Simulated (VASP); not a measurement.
HfO2:

```
CELL_PARAMETERS angstrom
0.00000 2.54034 2.54034
2.54034 0.00000 2.54034
2.54034 2.54034 0.00000
ATOMIC_POSITIONS crystal
Hf 0.00000 0.00000 0.00000
O 0.75000 0.75000 0.75000
O 0.25000 0.25000 0.25000
```

Base run:

| Quantity | Value |
| --- | --- |
| Program | VASP 6.6.1 |
| Functional | PBEsol |
| Potentials or basis | VASP PAW PBE potentials, release 64 (Hf_pv, O) |
| Cutoff | 520 eV |
| k mesh | 9 × 9 × 9 |
| Occupations | fermi-dirac, width 0.05 eV |
| Spin | no spin polarisation |

Its results: band gap on the k mesh 3.77 eV (least direct gap 3.89 eV); pressure -9.1 GPa.

Problem. The run is repeated on the same cell with these changes: functional from PBEsol to r2SCAN; cutoff from 520 eV to 660 eV. What comes out?

Solution. Band gap on the k mesh 4.39 eV (least direct gap 4.50 eV); pressure -7.6 GPa.

Caveats: the cell stands under tension; the PAW data sets were made with another functional, which shifts forces and pressure a little; spin-orbit coupling is left out, which moves the levels of the heavy elements; an odd mesh through Γ misses points on the zone boundary, where band edges can lie.

Wall-clock times with 3 atoms in the input: PBEsol single point, 14 s on one MPI rank of Intel Xeon Platinum 8488C (Sapphire Rapids); r2SCAN single point, 1.9 min on one MPI rank of Intel Xeon Platinum 8259CL (Skylake/Cascade Lake). Launch command: `mpirun -np 1 vasp_std > vasp.out`. Each time covers all that its run computed. The hosts were shared, so the times are rough.
